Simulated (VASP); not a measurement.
A run of VASP 6.6.1 is set up as follows.

INCAR

```
  PREC = Accurate
  ENCUT = 500
  EDIFF = 1E-6
  ISMEAR = 0
  SIGMA = 0.05
  LREAL = False
  LASPH = True
  NELM = 120
  ALGO = Normal
  ISIF = 2
  LWAVE = False
  LCHARG = False
  GGA = PE
  NBANDS = 19
  GGA_COMPAT = False
```

The input KPOINTS:

```
Automatic mesh
0
Gamma
  10 10 10
```

POSCAR

```
BiIr
1.0
    0.0000000000      2.7832331309      2.7832331309
    2.7832331309      0.0000000000      2.7832331309
    2.7832331309      2.7832331309      0.0000000000
Ir Bi
1 1
Direct
    0.5000000000      0.5000000000      0.5000000000
    0.0000000000      0.0000000000      0.0000000000
```

Potentials or basis: VASP PAW PBE potentials, release 64 (Ir, Bi_d).

The run is started by

```console
$ cat potpaw_PBE.64/Ir/POTCAR potpaw_PBE.64/Bi_d/POTCAR > POTCAR
$ mpirun -np 1 vasp_std > vasp.out
```

What does it give for the pressure?

4.0 GPa.

What does it give for the band gap on the k mesh?

Zero (bands 12 and 13 overlap by 2.83 eV).

Caveat: the cell stands under pressure; spin-orbit coupling is left out, which moves the levels of the heavy elements.

Cost: the PBE single point behind this (2 atoms in its input) took 35 s of wall time on one MPI rank of Intel Xeon 8481C. The host was shared, so the time is rough.
